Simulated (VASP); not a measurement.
# MgS (F-43m) in VASP: notebook

Aim: see how the results for MgS move with the level of theory and the settings. Levels: B3LYP, PBE-based screened hybrid with 25 % exact exchange, r2SCAN0, r2SCANh. Tasks: single point.

Program: VASP 6.6.1. These are calculated values, not measurements. Logs are shortened: lines on timing, memory, paths and dates and some standing lists are left out, and cuts for length are marked.

## 1. The cell of the first run

Symmetry: F-43m, No. 216, cubic system. The conventional cell has a = 5.703 Å, b = 5.703 Å, c = 5.703 Å, α = 90.00°, β = 90.00°, γ = 90.00°. Within 3.3 Å of S (site symmetry -43m) lie 4 Mg at 2.47 Å. Mg (site symmetry -43m) has 4 S at 2.47 Å within 3.3 Å.

## 2. Single point, B3LYP

POSCAR reads:

```
MgS
1.0
    0.0000000000      2.8513536777      2.8513536777
    2.8513536777      0.0000000000      2.8513536777
    2.8513536777      2.8513536777      0.0000000000
S Mg
1 1
Direct
    0.2500000000      0.2500000000      0.2500000000
    0.0000000000      0.0000000000      0.0000000000
```

INCAR.step1 reads:

```
ALGO = Normal
EDIFF = 1E-5
ENCUT = 520
GGA = PE
ISIF = 2
ISMEAR = -1
LASPH = True
LREAL = False
LWAVE = True
NBANDS = 11
NELM = 60
PREC = Accurate
SIGMA = 0.05
```

INCAR.step2 reads:

```
AEXX = 0.2
AGGAC = 0.81
AGGAX = 0.72
ALDAC = 0.19
ALGO = Normal
EDIFF = 1E-7
ENCUT = 520
GGA = B3
ISIF = 2
ISMEAR = -1
ISTART = 1
LASPH = True
LCHARG = True
LELF = True
LHFCALC = True
LREAL = False
LVHAR = True
LWAVE = False
NBANDS = 11
NELM = 60
PREC = Accurate
PRECFOCK = Normal
SIGMA = 0.05
```

KPOINTS reads:

```
k-points
0
Gamma
  4 4 4
```

Potentials or basis: VASP PAW PBE potentials, release 64 (S, Mg).

Launch:

```bash
> cat potpaw_PBE.64/S/POTCAR potpaw_PBE.64/Mg/POTCAR > POTCAR
> cp INCAR.step1 INCAR
> mpirun -np 1 vasp_std > vasp.out
> cp INCAR.step2 INCAR
> mpirun -np 1 vasp_std > vasp.out
```

OUTCAR:

```text
AEXX = 0.2
   EDIFF = 1E-7
   ENCUT = 520
   GGA = B3
   ISIF = 2
   ISMEAR = -1
   ISTART = 1
   LASPH = True
   LHFCALC = True
   LREAL = False
   NELM = 60
   PREC = Accurate
   PRECFOCK = Normal

 ion  position               nearest neighbor table
   1  0.250  0.250  0.250-   2 2.47   2 2.47   2 2.47   2 2.47
   2  0.000  0.000  0.000-   1 2.47   1 2.47   1 2.47   1 2.47

  LATTYP: Found a face centered cubic cell.
 ALAT       =     5.7027073554

  Lattice vectors:

 A1 = (   0.0000000000,   2.8513536777,   2.8513536777)
 A2 = (   2.8513536777,   0.0000000000,   2.8513536777)
 A3 = (   2.8513536777,   2.8513536777,   0.0000000000)

Analysis of symmetry for initial positions (statically):
=====================================================================
 Subroutine PRICEL returns:
 Original cell was already a primitive cell.

 Routine SETGRP: Setting up the symmetry group for a
 face centered cubic supercell.

 Subroutine GETGRP returns: Found 24 space group operations
 (whereof 24 operations were pure point group operations)
 out of a pool of 48 trial point group operations.

The static configuration has the point symmetry T_d .

Analysis of symmetry for dynamics (positions and initial velocities):
=====================================================================
 Subroutine PRICEL returns:
 Original cell was already a primitive cell.

 Routine SETGRP: Setting up the symmetry group for a
 face centered cubic supercell.

 Subroutine GETGRP returns: Found 24 space group operations
 (whereof 24 operations were pure point group operations)
 out of a pool of 48 trial point group operations.

The dynamic configuration has the point symmetry T_d .

 Subroutine INISYM returns: Found 24 space group operations
 (whereof 24 operations are pure point group operations),
 and found     1 'primitive' translations

----------------------------------------------------------------------------------------

                                     Primitive cell

  volume of cell :      46.3643

  direct lattice vectors                    reciprocal lattice vectors
     0.000000000  2.851353678  2.851353678    -0.175355307  0.175355307  0.175355307
     2.851353678  0.000000000  2.851353678     0.175355307 -0.175355307  0.175355307
     2.851353678  2.851353678  0.000000000     0.175355307  0.175355307 -0.175355307

  length of vectors
     4.032423042  4.032423042  4.032423042     0.303724301  0.303724301  0.303724301

  position of ions in fractional coordinates (direct lattice)
     0.250000000  0.250000000  0.250000000
     0.000000000  0.000000000  0.000000000

  ion indices of the primitive-cell ions
   primitive index   ion index
                 1           1
                 2           2

----------------------------------------------------------------------------------------

 KPOINTS: k-points

Automatic generation of k-mesh.
 Grid dimensions read from file:
 generate k-points for:    4    4    4

 Generating k-lattice:

  Cartesian coordinates                     Fractional coordinates (reciprocal lattice)
    -0.043838827  0.043838827  0.043838827     0.250000000  0.000000000  0.000000000
     0.043838827 -0.043838827  0.043838827     0.000000000  0.250000000  0.000000000
     0.043838827  0.043838827 -0.043838827     0.000000000  0.000000000  0.250000000

  Length of vectors
     0.075931075  0.075931075  0.075931075

  Shift w.r.t. Gamma in fractional coordinates (k-lattice)
     0.000000000  0.000000000  0.000000000

 Subroutine IBZKPT returns following result:
 ===========================================

 Found      8 irreducible k-points:

 Following reciprocal coordinates:
            Coordinates               Weight
  0.000000  0.000000  0.000000      1.000000
  0.250000  0.000000  0.000000      8.000000
  0.500000  0.000000  0.000000      4.000000
  0.250000  0.250000  0.000000      6.000000
  0.500000  0.250000  0.000000     24.000000
 -0.250000  0.250000  0.000000     12.000000
  0.500000  0.500000  0.000000      3.000000
 -0.250000  0.500000  0.250000      6.000000
   k-points           NKPTS =      8   k-points in BZ     NKDIM =     64   number of bands    NBANDS=     11
   number of dos      NEDOS =    301   number of ions     NIONS =      2
   total plane-waves  NPLWV =  27000
   dimension x,y,z NGX =    30 NGY =   30 NGZ =   30
   dimension x,y,z NGXF=    60 NGYF=   60 NGZF=   60
   ions per type =               1   1
   NGX,Y,Z   is equivalent  to a cutoff of  12.37, 12.37, 12.37 a.u.
   NGXF,Y,Z  is equivalent  to a cutoff of  24.74, 24.74, 24.74 a.u.
 SYSTEM =  unknown system
   PREC   = accura    normal or accurate (medium, high low for compatibility)
   ISTART =      1    job   : 0-new  1-cont  2-samecut
   ICHARG =      0    charge: 1-file 2-atom 10-const
   ISPIN  =      1    spin polarized calculation?
   LNONCOLLINEAR =      F non collinear calculations
   LSORBIT =      F    spin-orbit coupling
[... 56 lines left out ...]

  energy without entropy =       -9.39405680  energy(sigma->0) =       -9.39405680

 E-fermi :   1.2441     XC(G=0):  -6.6286

 val. band max:        0.2039011780   @ k =   0.0000   0.0000   0.0000
 cond. band min:       5.1044737495   @ k =   0.0000   0.0000   0.0000
 fundamental gap:      4.9005725715
 Fermi energy:         1.2440597632

 k-point     1 :       0.0000    0.0000    0.0000
  band No.  band energies     occupation
      1     -11.9212      2.00000
      2       0.2039      2.00000
      3       0.2039      2.00000
      4       0.2039      2.00000
      5       5.1045      0.00000
      6       9.7437      0.00000
      7       9.7437      0.00000
      8       9.7437      0.00000
      9      12.7562      0.00000
     10      12.7562      0.00000
     11      15.4910      0.00000

 k-point     2 :       0.2500    0.0000    0.0000
  band No.  band energies     occupation
      1     -11.6002      2.00000
      2      -1.6863      2.00000
      3       0.0226      2.00000
      4       0.0226      2.00000
      5       6.6410      0.00000
      6       9.5830      0.00000
      7       9.9740      0.00000
      8       9.9740      0.00000
      9      12.3262      0.00000
     10      12.3262      0.00000
     11      14.1486      0.00000

 k-point     3 :       0.5000    0.0000    0.0000
  band No.  band energies     occupation
      1     -11.2264      2.00000
      2      -3.0374      2.00000
      3      -0.1409      2.00000
      4      -0.1409      2.00000
      5       6.7837      0.00000
      6       9.4477      0.00000
      7       9.4477      0.00000
      8      10.5230      0.00000
      9      14.7285      0.00000
     10      15.1742      0.00000
     11      15.1742      0.00000

 k-point     4 :       0.2500    0.2500    0.0000
  band No.  band energies     occupation
      1     -11.4945      2.00000
      2      -1.5795      2.00000
      3      -0.3828      2.00000
      4      -0.3828      2.00000
      5       6.9063      0.00000
      6       8.2409      0.00000
      7      10.2310      0.00000
      8      11.3179      0.00000
      9      11.3179      0.00000
     10      13.8220      0.00000
     11      17.4216      0.00000

 k-point     5 :       0.5000    0.2500    0.0000
  band No.  band energies     occupation
      1     -11.1200      2.00000
      2      -2.5399      2.00000
      3      -1.1426      2.00000
      4      -0.5350      2.00000
      5       6.9930      0.00000
      6       8.7392      0.00000
      7      10.3035      0.00000
      8      11.1556      0.00000
      9      13.5190      0.00000
     10      15.3447      0.00000
     11      16.5125      0.00000

 k-point     6 :      -0.2500    0.2500    0.0000
  band No.  band energies     occupation
      1     -11.2438      2.00000
      2      -2.2944      2.00000
      3      -1.2257      2.00000
      4      -0.1578      2.00000
      5       8.1215      0.00000
      6       8.6342      0.00000
      7       9.7455      0.00000
      8      10.5567      0.00000
      9      11.8992      0.00000
     10      15.1340      0.00000
     11      16.2342      0.00000

 k-point     7 :       0.5000    0.5000    0.0000
  band No.  band energies     occupation
      1     -11.0011      2.00000
      2      -2.7321      2.00000
      3      -0.8715      2.00000
      4      -0.8715      2.00000
      5       5.6682      0.00000
      6       7.3652      0.00000
      7      13.0003      0.00000
      8      14.1596      0.00000
      9      14.1596      0.00000
     10      15.9098      0.00000
     11      15.9100      0.00000

 k-point     8 :      -0.2500    0.5000    0.2500
  band No.  band energies     occupation
      1     -10.9929      2.00000
      2      -2.2045      2.00000
      3      -1.6694      2.00000
      4      -1.1319      2.00000
      5       7.3411      0.00000
      6       9.6416      0.00000
      7      10.0322      0.00000
      8      10.3446      0.00000
      9      14.4924      0.00000
     10      15.6969      0.00000
     11      15.8771      0.00000

------------------------ aborting loop because EDIFF is reached ----------------------------------------

  FORCE on cell =-STRESS in cart. coord.  units (eV):
  Direction    XX          YY          ZZ          XY          YZ          ZX
  --------------------------------------------------------------------------------------
  -------------------------------------------------------------------------------------
  Total       -0.0389606     -0.0389606     -0.0389606     -0.0000000      0.0000000     -0.0000000
  in kB       -1.3463348     -1.3463348     -1.3463348     -0.0000000      0.0000000     -0.0000000
  external PRESSURE =      -1.3463348 kB  Pullay stress =       0.0000000 kB

 VOLUME and BASIS-vectors are now :
 -----------------------------------------------------------------------------
  energy-cutoff  :      520.00
  volume of cell :       46.36
      direct lattice vectors                 reciprocal lattice vectors
     0.000000000  2.851353678  2.851353678    -0.175355307  0.175355307  0.175355307
     2.851353678  0.000000000  2.851353678     0.175355307 -0.175355307  0.175355307
     2.851353678  2.851353678  0.000000000     0.175355307  0.175355307 -0.175355307

 POSITION                                       TOTAL-FORCE (eV/Angst)
 -----------------------------------------------------------------------------------
      1.42568      1.42568      1.42568        -0.000000      0.000000      0.000000
      0.00000      0.00000      0.00000         0.000000     -0.000000     -0.000000
 -----------------------------------------------------------------------------------
    total drift:                                0.000000     -0.000000     -0.000000

  FREE ENERGIE OF THE ION-ELECTRON SYSTEM (eV)
  ---------------------------------------------------
  free  energy   TOTEN  =        -9.3940567962 eV

  energy  without entropy=       -9.3940567961  energy(sigma->0) =       -9.39405680
```

Wall time 93 s (1 thread of Intel Xeon Platinum 8559C (Emerald Rapids), shared host); peak memory 0.16 GiB.

What came out:

```
Free energy            : -9.3941 eV
Pressure               : -0.1 GPa
Band gap on the k mesh : 4.90 eV
```

Levels at points of the mesh, in eV from the valence-band top:
```tsv
k point	band 2	band 3	band 4	band 5	band 6	band 7
(0.00, 0.00, 0.00)	0.00	0.00	0.00	4.90	9.54	9.54
(0.50, 0.00, 0.00)	-3.24	-0.34	-0.34	6.58	9.24	9.24
(0.50, 0.50, 0.00)	-2.94	-1.08	-1.08	5.46	7.16	12.80
```

Caveat: the k points lie up to 0.48 Å⁻¹ apart; the PAW data sets were made with another functional, which shifts forces and pressure a little.

## 3. Single point, PBE-based screened hybrid with 25 % exact exchange

This run uses another cell than the first one, of 22.76 Å³/atom.

POSCAR reads:

```
MgS
1.0
    0.0000000000      2.8338692652      2.8338692652
    2.8338692652      0.0000000000      2.8338692652
    2.8338692652      2.8338692652      0.0000000000
S Mg
1 1
Direct
    0.2500000000      0.2500000000      0.2500000000
    0.0000000000      0.0000000000      0.0000000000
```

INCAR.step1 reads:

```
PREC = Accurate
ENCUT = 520
EDIFF = 1E-5
ISMEAR = -1
SIGMA = 0.05
LREAL = False
LASPH = True
NELM = 80
ALGO = Normal
ISIF = 2
LWAVE = True
GGA = PE
NBANDS = 11
```

INCAR.step2 reads:

```
PREC = Accurate
ENCUT = 520
EDIFF = 1E-7
ISMEAR = -1
SIGMA = 0.05
LREAL = False
LASPH = True
NELM = 80
ALGO = Normal
ISIF = 2
LWAVE = False
LCHARG = True
GGA = PE
LHFCALC = True
AEXX = 0.25
HFSCREEN = 0.3
PRECFOCK = Normal
LELF = True
LVHAR = True
ISTART = 1
NBANDS = 11
```

KPOINTS reads:

```
regular mesh
0
Gamma
  4 4 4
```

Potentials or basis: VASP PAW PBE potentials, release 64 (S, Mg).

Launch:

```bash
> cat potpaw_PBE.64/S/POTCAR potpaw_PBE.64/Mg/POTCAR > POTCAR
> cp INCAR.step1 INCAR
> mpirun -np 1 vasp_std > vasp.out
> cp INCAR.step2 INCAR
> mpirun -np 1 vasp_std > vasp.out
```

Wall time 61 s (1 thread of Intel Xeon Platinum 8559C (Emerald Rapids), shared host); peak memory 0.27 GiB.

It converged, with:

```yaml
Free_energy: -9.6191 eV
Pressure: -0.1 GPa
Band_gap_on_the_k_mesh: 4.29 eV
```

Levels at points of the mesh, in eV from the valence-band top:
```tsv
k point	band 1	band 2	band 3	band 4	band 5	band 6	band 7	band 8	band 9
(0.00, 0.00, 0.00)	-12.34	0.00	0.00	0.00	4.29	8.92	8.92	8.92	11.92
(0.50, 0.00, 0.00)	-11.60	-3.33	-0.35	-0.35	5.99	8.58	8.58	9.59	13.96
(0.50, 0.50, 0.00)	-11.36	-3.00	-1.11	-1.11	4.65	6.51	12.34	13.46	13.46
```

Caveat: the k points lie up to 0.48 Å⁻¹ apart; the PAW data sets were made with another functional, which shifts forces and pressure a little. A k mesh can miss the band edges.

## 4. Single point, r2SCAN0

This run uses another cell than the first one, of 22.74 Å³/atom.

POSCAR reads:

```
MgS
1.0
    0.0000000000      2.8331200468      2.8331200468
    2.8331200468      0.0000000000      2.8331200468
    2.8331200468      2.8331200468      0.0000000000
S Mg
1 1
Direct
    0.2500000000      0.2500000000      0.2500000000
    0.0000000000      0.0000000000      0.0000000000
```

INCAR.step1 reads:

```
SYSTEM = MgS
ALGO     = Normal         ! electronic algorithm
EDIFF    = 1E-5           ! SCF threshold, eV
ENCUT    = 520            ! plane-wave cutoff, eV
GGA      = PE             ! functional
ISIF     = 2              ! what is computed and relaxed
ISMEAR   = -1             ! smearing method
LASPH    = .True.         ! aspherical terms in the spheres
LCHARG   = .False.        ! write CHGCAR
LREAL    = .False.        ! projectors in reciprocal space
LWAVE    = .True.         ! write WAVECAR
NBANDS   = 11             ! bands
NELM     = 80             ! most SCF steps
PREC     = Accurate       ! precision mode
SIGMA    = 0.05           ! smearing width, eV
```

INCAR.step2 reads:

```
SYSTEM = MgS
AEXX     = 0.25           ! exact-exchange fraction
ALGO     = Normal         ! electronic algorithm
EDIFF    = 1E-6           ! SCF threshold, eV
ENCUT    = 520            ! plane-wave cutoff, eV
ISIF     = 2              ! what is computed and relaxed
ISMEAR   = -1             ! smearing method
ISTART   = 1            
LASPH    = .True.         ! aspherical terms in the spheres
LCHARG   = .False.        ! write CHGCAR
LHFCALC  = .True.         ! exact exchange
LMIXTAU  = .True.       
LREAL    = .False.        ! projectors in reciprocal space
LWAVE    = .False.        ! write WAVECAR
METAGGA  = R2SCAN         ! meta-GGA
NBANDS   = 11             ! bands
NELM     = 80             ! most SCF steps
PREC     = Accurate       ! precision mode
PRECFOCK = Normal       
SIGMA    = 0.05           ! smearing width, eV
```

KPOINTS reads:

```
k-points
0
Gamma
  4 4 4
  0 0 0
```

Launch:

```bash
> cat potpaw_PBE.64/S/POTCAR potpaw_PBE.64/Mg/POTCAR > POTCAR
> cp INCAR.step1 INCAR
> mpirun -np 1 vasp_std > vasp.out
> cp INCAR.step2 INCAR
> mpirun -np 1 vasp_std > vasp.out
```

It took 77 s on 1 thread of Intel Xeon Platinum 8559C (Emerald Rapids), shared host; peak memory 0.17 GiB.

It converged, with:

* Free energy: -15.6100 eV
* Pressure: -0.9 GPa
* Band gap on the k mesh: 5.61 eV

Levels at points of the mesh, in eV from the valence-band top:
```
           k point  band 1  band 2  band 3  band 4  band 5  band 6  band 7  band 8  band 9
(0.00, 0.00, 0.00)  -12.73    0.00    0.00    0.00    5.61   10.34   10.34   10.34   13.36
(0.50, 0.00, 0.00)  -11.97   -3.44   -0.36   -0.36    7.37    9.93    9.93   10.95   15.54
(0.50, 0.50, 0.00)  -11.73   -3.08   -1.15   -1.15    5.83    7.87   13.96   15.09   15.09
```

Caveat: the k points lie up to 0.48 Å⁻¹ apart; the PAW data sets were made with another functional, which shifts forces and pressure a little.

## 5. Single point, r2SCANh

This run uses another cell than the first one, of 22.74 Å³/atom.

POSCAR is that of step 4.

INCAR.step1 reads:

```
PREC     = Accurate       # precision mode
ENCUT    = 520            # plane-wave cutoff, eV
EDIFF    = 1E-5           # SCF threshold, eV
ISMEAR   = -1             # smearing method
SIGMA    = 0.05           # smearing width, eV
LREAL    = F              # projectors in reciprocal space
LASPH    = T              # aspherical terms in the spheres
NELM     = 80             # most SCF steps
ALGO     = Normal         # electronic algorithm
ISIF     = 2              # what is computed and relaxed
LWAVE    = T              # write WAVECAR
LCHARG   = F              # write CHGCAR
GGA      = PE             # functional
NBANDS   = 11             # bands
```

INCAR.step2 reads:

```
PREC     = Accurate       # precision mode
ENCUT    = 520            # plane-wave cutoff, eV
EDIFF    = 1E-6           # SCF threshold, eV
ISMEAR   = -1             # smearing method
SIGMA    = 0.05           # smearing width, eV
LREAL    = F              # projectors in reciprocal space
LASPH    = T              # aspherical terms in the spheres
NELM     = 80             # most SCF steps
ALGO     = Normal         # electronic algorithm
ISIF     = 2              # what is computed and relaxed
LWAVE    = F              # write WAVECAR
LCHARG   = F              # write CHGCAR
METAGGA  = R2SCAN         # meta-GGA
LHFCALC  = T              # exact exchange
AEXX     = 0.1            # exact-exchange fraction
LMIXTAU  = T            
PRECFOCK = Normal       
ISTART   = 1            
NBANDS   = 11             # bands
```

KPOINTS reads:

```
regular mesh
0
Gamma
  4 4 4
```

Launch:

```bash
> cat potpaw_PBE.64/S/POTCAR potpaw_PBE.64/Mg/POTCAR > POTCAR
> cp INCAR.step1 INCAR
> mpirun -np 1 vasp_std > vasp.out
> cp INCAR.step2 INCAR
> mpirun -np 1 vasp_std > vasp.out
```

It took 71 s on 1 thread of Intel Xeon Platinum 8559C (Emerald Rapids), shared host; peak memory 0.17 GiB.

It converged, with:

| Quantity | Value |
| --- | --- |
| Free energy | -15.5053 eV |
| Pressure | -0.6 GPa |
| Band gap on the k mesh | 4.71 eV |

Levels at points of the mesh, in eV from the valence-band top:
```tsv
k point	band 1	band 2	band 3	band 4	band 5	band 6	band 7	band 8	band 9
(0.00, 0.00, 0.00)	-12.13	0.00	0.00	0.00	4.71	9.29	9.29	9.29	12.21
(0.50, 0.00, 0.00)	-11.41	-3.26	-0.34	-0.34	6.41	8.89	8.89	9.93	14.50
(0.50, 0.50, 0.00)	-11.18	-2.92	-1.09	-1.09	4.92	6.90	12.85	13.98	13.98
```

Caveat: the k points lie up to 0.48 Å⁻¹ apart; the PAW data sets were made with another functional, which shifts forces and pressure a little. A k mesh can miss the band edges.

## 6. Summary

```csv
level,cell,share of exact exchange,screening parameter,gap on the mesh (eV),pressure (GPa)
B3LYP,"a = 4.032 Å, angles 60.0°, 2 atoms",0.2,-,4.90,-0.1
PBE-based screened hybrid with 25 % exact exchange,"a = 4.008 Å, angles 60.0°, 2 atoms",0.25,0.3 1/Å,4.29,-0.1
r2SCAN0,"a = 4.007 Å, angles 60.0°, 2 atoms",0.25,-,5.61,-0.9
r2SCANh,"a = 4.007 Å, angles 60.0°, 2 atoms",0.1,-,4.71,-0.6
```

Alike in all rows: task single point; potentials or basis VASP PAW PBE potentials, release 64 (S, Mg); no spin polarisation; k mesh 4 × 4 × 4; cutoff (eV) 520; smearing fermi-dirac 0.05 eV.

Caveats: all runs use coarse meshes; the PAW data sets were made with another functional, which shifts forces and pressure a little.

Total energies depend on the potentials used, so only differences within one code and one set of settings carry meaning.
